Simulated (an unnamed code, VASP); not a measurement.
## AlGaN2: VASP beside the unnamed code

```xyz
4
Lattice="3.3101 0.0000 0.0000 0.0000 3.3101 0.0000 0.0000 0.0000 3.8830" Properties=species:S:1:pos:R:3 pbc="T T T"
Al    1.6550    1.6550    1.9415
Ga    0.0000    0.0000    0.0000
N     1.6550    0.0000    2.8594
N     0.0000    1.6550    1.0236
```

Alike in both runs: functional LDA; k mesh 8 × 8 × 6; occupations gaussian, width 0.05 eV; no spin polarisation.

The unnamed code relaxed the structure, and its values are those at the end. VASP's run is a single point on that final structure, the one shown.

|  | VASP | unnamed code |
| --- | --- | --- |
| version | VASP 6.6.1 | unnamed code |
| potentials or method | VASP PAW LDA potentials, release 64 (Al, Ga_d, N), cutoff 520 eV | scalar-relativistic, plane waves, PAW |
| valence electrons in the cell | 26 | 26 |

VASP gave:

| Quantity | Value |
| --- | --- |
| gap on the k mesh at the Fermi level (eV) | 2.81 |
| least direct gap on the mesh (eV) | 2.81 |
| pressure (GPa) | -2.2 |
| rms of the force components (eV/Å) | 0.010 |

Task: Estimate the unnamed code's values.

Result: gap on the k mesh at the Fermi level (eV): 2.80; least direct gap on the mesh (eV): 2.80; pressure (GPa): -3.1; rms of the force components (eV/Å): 0.000.

LDA's correlation is that of Perdew and Zunger in VASP and of Perdew and Wang (1992) in the unnamed code. The unnamed code's warnings: stress scf threshold loose.

Run times:

- unnamed code: 15 s of wall time on 1 thread of an AMD EPYC 7R43 (Zen 3), started by `dft run input.yaml --threads 1 --pin off --max-ram 2048MiB --backend cpu --events-out ev --progress --plain --runs-dir out`.

Each run was timed once on a host shared with other jobs, which can slow it. The unnamed code's time covers its whole relaxation, of 4 steps. The unnamed code was a development build.
